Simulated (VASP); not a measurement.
Here is a VASP 6.6.1 calculation.

File INCAR:

```
PREC = Accurate
ENCUT = 520
EDIFF = 1E-6
ISMEAR = 0
SIGMA = 0.1
LREAL = F
LASPH = T
NELM = 150
ALGO = Normal
ISIF = 2
LWAVE = F
LCHARG = T
ISPIN = 2
MAGMOM = 0.72 0.72 0.72 0
LORBIT = 11
LMAXMIX = 4
GGA = PE
LELF = T
LVHAR = T
NBANDS = 30
```

KPOINTS

```
Automatic mesh
0
Gamma
  14 14 14
```

Contents of POSCAR:

```
Ni3O
1.0
   -2.2490610992      2.2490610992      2.2490610992
    2.2490610992     -2.2490610992      2.2490610992
    2.2490610992      2.2490610992     -2.2490610992
Ni O
3 1
Direct
    0.0000000000      0.5000000000      0.5000000000
    0.5000000000      0.0000000000      0.5000000000
    0.5000000000      0.5000000000      0.0000000000
    0.0000000000      0.0000000000      0.0000000000
```

Potentials or basis: VASP PAW PBE potentials, release 64 (Ni, O).

The run is started by

```bash
$ cat potpaw_PBE.64/Ni/POTCAR potpaw_PBE.64/O/POTCAR > POTCAR
$ mpirun -np 1 vasp_std > vasp.out
```

What does it give for the net moment?

2.08 μB per cell.

Predict the site moments.

Ni +0.68; O +0.05 μB.

Estimate the pressure.

-0.2 GPa.

Cost: the PBE single point behind this (4 atoms in its input) took 5.7 min of wall time on one MPI rank of Intel Xeon 8481C. The host was shared, so the time is rough.
